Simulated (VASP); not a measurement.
# RaS in VASP: notebook

RaS is run at these levels: r2SCAN, PBE; tasks: single point.

Program: VASP 6.6.1. These are calculated values, not measurements. Logs are shortened: lines on timing, memory, paths and dates and some standing lists are left out, and cuts for length are marked.

### Step 1. The cell of the first run

It takes space group Pm-3m (No. 221, cubic). Conventional cell: a = 3.941 Å, b = 3.941 Å, c = 3.941 Å, α = 90.00°, β = 90.00°, γ = 90.00°. Ra (site symmetry m-3m) has 8 S at 3.41 Å and 6 Ra at 3.94 Å within 4.5 Å. Within 4.5 Å of S (site symmetry m-3m) lie 8 Ra at 3.41 Å and 6 S at 3.94 Å.

### Step 2. Single point, r2SCAN

POSCAR reads:

```
RaS
1.0
    3.9407398938      0.0000000000      0.0000000000
    0.0000000000      3.9407398938      0.0000000000
    0.0000000000      0.0000000000      3.9407398938
Ra S
1 1
Direct
    0.0000000000      0.0000000000      0.0000000000
    0.5000000000      0.5000000000      0.5000000000
```

INCAR.step1 reads:

```
SYSTEM = RaS
PREC = Accurate
ENCUT = 520
ISMEAR = -5
SIGMA = 0.05
LREAL = .FALSE.
LASPH = .TRUE.
NELM = 100
NBANDS = 15
GGA = PE
ALGO = Normal
EDIFF = 1E-4
LWAVE = .TRUE.
LCHARG = .FALSE.
```

INCAR.step2 reads:

```
SYSTEM = RaS
PREC = Accurate
ENCUT = 520
EDIFF = 1E-7
ISMEAR = 0
SIGMA = 0.05
LREAL = .FALSE.
LASPH = .TRUE.
NELM = 100
ALGO = Normal
ISIF = 2
LWAVE = .FALSE.
LCHARG = .FALSE.
METAGGA = R2SCAN
LMIXTAU = .TRUE.
LORBIT = 10
NBANDS = 15
ISTART = 1
```

KPOINTS reads:

```
regular mesh
0
G
  6 6 6
  0 0 0
```

Potentials or basis: VASP PAW PBE potentials, release 64 (Ra_sv, S).

Launch:

```console
> cat potpaw_PBE.64/Ra_sv/POTCAR potpaw_PBE.64/S/POTCAR > POTCAR
> cp INCAR.step1 INCAR
> mpirun -np 1 vasp_std > vasp.out
> cp INCAR.step2 INCAR
> mpirun -np 1 vasp_std > vasp.out
```

OUTCAR:

```text
SYSTEM = RaS
   PREC = Accurate
   ENCUT = 520
   EDIFF = 1E-7
   ISMEAR = 0
   LREAL = .FALSE.
   LASPH = .TRUE.
   NELM = 100
   ISIF = 2
   METAGGA = R2SCAN
   LORBIT = 10
   ISTART = 1

 ion  position               nearest neighbor table
   1  0.000  0.000  0.000-
   2  0.500  0.500  0.500-

  LATTYP: Found a simple cubic cell.
 ALAT       =     3.9407398938

  Lattice vectors:

 A1 = (   3.9407398938,   0.0000000000,   0.0000000000)
 A2 = (   0.0000000000,   3.9407398938,   0.0000000000)
 A3 = (   0.0000000000,   0.0000000000,   3.9407398938)

Analysis of symmetry for initial positions (statically):
=====================================================================
 Subroutine PRICEL returns:
 Original cell was already a primitive cell.

 Routine SETGRP: Setting up the symmetry group for a
 simple cubic supercell.

 Subroutine GETGRP returns: Found 48 space group operations
 (whereof 48 operations were pure point group operations)
 out of a pool of 48 trial point group operations.

The static configuration has the point symmetry O_h .

Analysis of symmetry for dynamics (positions and initial velocities):
=====================================================================
 Subroutine PRICEL returns:
 Original cell was already a primitive cell.

 Routine SETGRP: Setting up the symmetry group for a
 simple cubic supercell.

 Subroutine GETGRP returns: Found 48 space group operations
 (whereof 48 operations were pure point group operations)
 out of a pool of 48 trial point group operations.

The dynamic configuration has the point symmetry O_h .

 Subroutine INISYM returns: Found 48 space group operations
 (whereof 48 operations are pure point group operations),
 and found     1 'primitive' translations

----------------------------------------------------------------------------------------

                                     Primitive cell

  volume of cell :      61.1974

  direct lattice vectors                    reciprocal lattice vectors
     3.940739894  0.000000000  0.000000000     0.253759453  0.000000000  0.000000000
     0.000000000  3.940739894  0.000000000     0.000000000  0.253759453  0.000000000
     0.000000000  0.000000000  3.940739894     0.000000000  0.000000000  0.253759453

  length of vectors
     3.940739894  3.940739894  3.940739894     0.253759453  0.253759453  0.253759453

  position of ions in fractional coordinates (direct lattice)
     0.000000000  0.000000000  0.000000000
     0.500000000  0.500000000  0.500000000

  ion indices of the primitive-cell ions
   primitive index   ion index
                 1           1
                 2           2

----------------------------------------------------------------------------------------

 KPOINTS: regular mesh

Automatic generation of k-mesh.
 Grid dimensions read from file:
 generate k-points for:    6    6    6

 Generating k-lattice:

  Cartesian coordinates                     Fractional coordinates (reciprocal lattice)
     0.042293242  0.000000000  0.000000000     0.166666667  0.000000000  0.000000000
     0.000000000  0.042293242  0.000000000     0.000000000  0.166666667  0.000000000
     0.000000000  0.000000000  0.042293242     0.000000000  0.000000000  0.166666667

  Length of vectors
     0.042293242  0.042293242  0.042293242

  Shift w.r.t. Gamma in fractional coordinates (k-lattice)
     0.000000000  0.000000000  0.000000000

 Subroutine IBZKPT returns following result:
 ===========================================

 Found     20 irreducible k-points:

 Following reciprocal coordinates:
            Coordinates               Weight
  0.000000  0.000000  0.000000      1.000000
  0.166667  0.000000  0.000000      6.000000
  0.333333  0.000000  0.000000      6.000000
  0.500000  0.000000  0.000000      3.000000
  0.166667  0.166667  0.000000     12.000000
  0.333333  0.166667  0.000000     24.000000
[... 12 lines left out ...]
  0.500000  0.500000  0.333333      6.000000
  0.500000  0.500000  0.500000      1.000000
   k-points           NKPTS =     20   k-points in BZ     NKDIM =     20   number of bands    NBANDS=     15
   number of dos      NEDOS =    301   number of ions     NIONS =      2
   total plane-waves  NPLWV =  27000
   dimension x,y,z NGX =    30 NGY =   30 NGZ =   30
   dimension x,y,z NGXF=    60 NGYF=   60 NGZF=   60
   ions per type =               1   1
   NGX,Y,Z   is equivalent  to a cutoff of  12.66, 12.66, 12.66 a.u.
   NGXF,Y,Z  is equivalent  to a cutoff of  25.31, 25.31, 25.31 a.u.
 SYSTEM =  RaS
   PREC   = accura    normal or accurate (medium, high low for compatibility)
   ISTART =      1    job   : 0-new  1-cont  2-samecut
   ICHARG =      0    charge: 1-file 2-atom 10-const
   ISPIN  =      1    spin polarized calculation?
   LNONCOLLINEAR =      F non collinear calculations
   LSORBIT =      F    spin-orbit coupling
   LASPH  =      T    aspherical Exc in radial PAW
   ENCUT  =  520.0 eV  38.22 Ry    6.18 a.u.   7.33  7.33  7.33*2*pi/ulx,y,z
   NELM   =    100;   NELMIN=  2; NELMDL=  0     # of ELM steps
   EDIFF  = 0.1E-06   stopping-criterion for ELM
   LREAL  =      F    real-space projection
   EDIFFG = 0.1E-05   stopping-criterion for IOM
   NSW    =      0    number of steps for IOM
   IBRION =     -1    ionic relax: 0-MD 1-quasi-New 2-CG
   NFREE  =      0    steps in history (QN), initial steepest desc. (CG)
   ISIF   =      2    stress and relaxation
   ISYM   =      2    0-nonsym 1-usesym 2-fastsym
   POTIM  = 0.5000    time-step for ionic-motion
   TEBEG  =    0.0;   TEEND  =   0.0 temperature during run
   PSTRESS=    0.0 pullay stress
   NELECT =      16.0000    total number of electrons
   NUPDOWN=      -1.0000    fix difference up-down
   EMIN   =  10.00;   EMAX   =-10.00  energy-range for DOS
   EFERMI =   0.00;   METHOD = LEGACY
   ISMEAR =     0;   SIGMA  =   0.05  broadening in eV -4-tet -1-fermi 0-gaus
   EFERMI_NEDOS =   21; number of points for ismear=-14 and -15
   IALGO  =     38    algorithm
   IMIX   =      4    mixing-type and parameters
     AMIX     =   0.40;   BMIX     =  1.00
     AMIX_MAG =   1.60;   BMIX_MAG =  1.00
  volume/ion in A,a.u.               =      30.60       206.49
  Fermi-wavevector in a.u.,A,eV,Ry     =   1.046816  1.978196 14.909590  1.095824
  Thomas-Fermi vector in A             =   2.181670
   LORBIT       =     10    0 simple, 1 ext, 2 COOP (PROOUT), +10 PAW based schemes
   METAGGA = R2SCAN    functional components
   LHFCALC =     F    Hartree Fock is set to
   AEXX    =    0.0000 exact exchange contribution
   IVDW    =     0    specifies the selected vdW correction
   LEPSILON=     F    determine dielectric tensor
   LRPA    =     F    only Hartree local field effects (RPA)
 non-spin polarized calculation
 Gauss-broadening in eV      SIGMA  =   0.05
  energy-cutoff  :      520.00
  volume of cell :       61.20
 maximum number of plane-waves:      1664
 NGX is ok and might be reduce to    30
   NGX = 15   NGY = 15   NGZ = 15

 number of electron      16.0000002 magnetization

 Free energy of the ion-electron system (eV)
  ---------------------------------------------------
  ext. energy  EPLUGINS =         0.00000000
  ---------------------------------------------------
  free energy    TOTEN  =       -76.68834244 eV

  energy without entropy =      -76.68834244  energy(sigma->0) =      -76.68834244

 E-fermi :   3.9692     XC(G=0):  -9.9387

 val. band max:        3.6792293331   @ k =   0.0000   0.0000   0.0000
 cond. band min:       6.0067704562   @ k =   0.0000   0.0000   0.0000
 fundamental gap:      2.3275411231
 Fermi energy:         3.9691853902

 k-point     1 :       0.0000    0.0000    0.0000
  band No.  band energies     occupation
      1     -25.9337      2.00000
      2      -7.6032      2.00000
      3      -6.8635      2.00000
      4      -6.8635      2.00000
      5      -6.8635      2.00000
      6       3.6792      2.00000
      7       3.6792      2.00000
      8       3.6792      2.00000
      9       6.0068      0.00000
     10       6.0068      0.00000
     11       7.5052      0.00000
     12      11.8607      0.00000
     13      11.8607      0.00000
     14      11.8607      0.00000
     15      13.2768      0.00000

 k-point     2 :       0.1667    0.0000    0.0000
  band No.  band energies     occupation
      1     -25.9167      2.00000
      2      -8.1037      2.00000
      3      -6.8236      2.00000
      4      -6.8236      2.00000
      5      -6.4837      2.00000
      6       2.7350      2.00000
      7       3.5416      2.00000
      8       3.5416      2.00000
      9       6.2079      0.00000
     10       6.9650      0.00000
     11       8.5621      0.00000
     12      11.5149      0.00000
     13      11.5149      0.00000
     14      12.0235      0.00000
     15      12.0638      0.00000
[... 293 lines left out ...]
      3      -7.6909      2.00000
      4      -7.3871      2.00000
      5      -6.9760      2.00000
      6       1.5432      2.00000
      7       1.5432      2.00000
      8       1.6749      2.00000
      9      10.0974      0.00000
     10      10.9338      0.00000
     11      10.9338      0.00000
     12      11.1125      0.00000
     13      13.1620      0.00000
     14      13.1620      0.00000
     15      14.7436      0.00000

 k-point    20 :       0.5000    0.5000    0.5000
  band No.  band energies     occupation
      1     -25.7389      2.00000
      2      -7.6240      2.00000
      3      -7.6240      2.00000
      4      -7.6240      2.00000
      5      -6.8926      2.00000
      6       1.2231      2.00000
      7       1.2231      2.00000
      8       1.2231      2.00000
      9      12.2101      0.00000
     10      12.2101      0.00000
     11      12.2101      0.00000
     12      12.3313      0.00000
     13      12.3313      0.00000
     14      12.3313      0.00000
     15      14.4153      0.00000

------------------------ aborting loop because EDIFF is reached ----------------------------------------

  FORCE on cell =-STRESS in cart. coord.  units (eV):
  Direction    XX          YY          ZZ          XY          YZ          ZX
  --------------------------------------------------------------------------------------
  -------------------------------------------------------------------------------------
  Total       -0.0125460     -0.0125460     -0.0125460      0.0000000      0.0000000      0.0000000
  in kB       -0.3284589     -0.3284589     -0.3284589      0.0000000      0.0000000      0.0000000
  external PRESSURE =      -0.3284589 kB  Pullay stress =       0.0000000 kB

 VOLUME and BASIS-vectors are now :
 -----------------------------------------------------------------------------
  energy-cutoff  :      520.00
  volume of cell :       61.20
      direct lattice vectors                 reciprocal lattice vectors
     3.940739894  0.000000000  0.000000000     0.253759453  0.000000000  0.000000000
     0.000000000  3.940739894  0.000000000     0.000000000  0.253759453  0.000000000
     0.000000000  0.000000000  3.940739894     0.000000000  0.000000000  0.253759453

 POSITION                                       TOTAL-FORCE (eV/Angst)
 -----------------------------------------------------------------------------------
      0.00000      0.00000      0.00000         0.000000      0.000000      0.000000
      1.97037      1.97037      1.97037         0.000000      0.000000      0.000000
 -----------------------------------------------------------------------------------
    total drift:                                0.000000     -0.000000     -0.000000

  FREE ENERGIE OF THE ION-ELECTRON SYSTEM (eV)
  ---------------------------------------------------
  free  energy   TOTEN  =       -76.6883424388 eV

  energy  without entropy=      -76.6883424388  energy(sigma->0) =      -76.68834244

 total charge

# of ion       s       p       d       f       tot
--------------------------------------------------
    1        2.023   5.314   0.169   0.039   7.544
    2        1.307   2.442   0.000   0.000   3.749
--------------------------------------------------
tot          3.330   7.756   0.169   0.039  11.293
```

Wall time 60 s (1 thread of Intel Xeon Platinum 8488C (Sapphire Rapids), shared host); peak memory 0.18 GiB.

Results:

```
Free energy                                           : -76.6883 eV
Pressure                                              : 0.0 GPa
Band gap on the k mesh                                : 2.33 eV
Valence electrons inside the program's atomic spheres : Ra 7.54; S 3.75
```

Caveat: the PAW data sets were made with another functional, which shifts forces and pressure a little; spin-orbit coupling is left out, which moves the levels of the heavy elements.

### Step 3. Single point, PBE

This run uses another cell than the first one, of 38.11 Å³/atom.

INCAR reads:

```
SYSTEM = RaS
  PREC = Accurate
  ENCUT = 520
  EDIFF = 1E-6
  ISMEAR = 0
  SIGMA = 0.05
  LREAL = .False.
  LASPH = .True.
  NELM = 100
  ALGO = Normal
  ISIF = 2
  LWAVE = .False.
  LCHARG = .True.
  GGA = PE
  LELF = .True.
  LVHAR = .True.
  NBANDS = 15
```

KPOINTS reads:

```
Automatic mesh
0
Gamma
  6 6 6
  0 0 0
```

POSCAR reads:

```
RaS
1.0
    4.2397341711      0.0000000000      0.0000000000
    0.0000000000      4.2397341711      0.0000000000
    0.0000000000      0.0000000000      4.2397341711
Ra S
1 1
Direct
    0.0000000000      0.0000000000      0.0000000000
    0.5000000000      0.5000000000      0.5000000000
```

Potentials or basis: VASP PAW PBE potentials, release 64 (Ra_sv, S).

Launch:

```console
> cat potpaw_PBE.64/Ra_sv/POTCAR potpaw_PBE.64/S/POTCAR > POTCAR
> mpirun -np 1 vasp_std > vasp.out
```

Run time: 17 s. Hardware: 1 thread of Intel Xeon Platinum 8488C (Sapphire Rapids), shared host; peak memory 0.19 GiB.

Results (log left out):

* Free energy: -8.6820 eV
* Pressure: -5.7 GPa
* Band gap on the k mesh: 1.76 eV (least direct gap 1.84 eV)

Levels at points of the mesh, in eV from the valence-band top:
| k point | band 4 | band 5 | band 6 | band 7 | band 8 | band 9 | band 10 | band 11 | band 12 | band 13 |
| --- | --- | --- | --- | --- | --- | --- | --- | --- | --- | --- |
| (0.00, 0.00, 0.00) | -10.89 | -10.41 | -0.08 | -0.08 | -0.08 | 1.76 | 2.09 | 2.09 | 6.62 | 6.62 |
| (0.50, 0.00, 0.00) | -10.82 | -9.67 | -2.22 | -0.37 | -0.37 | 2.89 | 4.92 | 5.59 | 5.94 | 6.54 |
| (0.50, 0.50, 0.00) | -10.76 | -10.14 | -0.95 | -0.95 | 0.00 | 2.14 | 3.25 | 4.66 | 4.66 | 7.71 |
| (0.50, 0.50, 0.50) | -11.32 | -9.98 | -1.76 | -1.76 | -1.76 | 6.36 | 6.36 | 6.36 | 6.70 | 6.70 |

Caveat: the cell stands under tension; spin-orbit coupling is left out, which moves the levels of the heavy elements. A k mesh can miss the band edges.

[end of part 1 of 2]
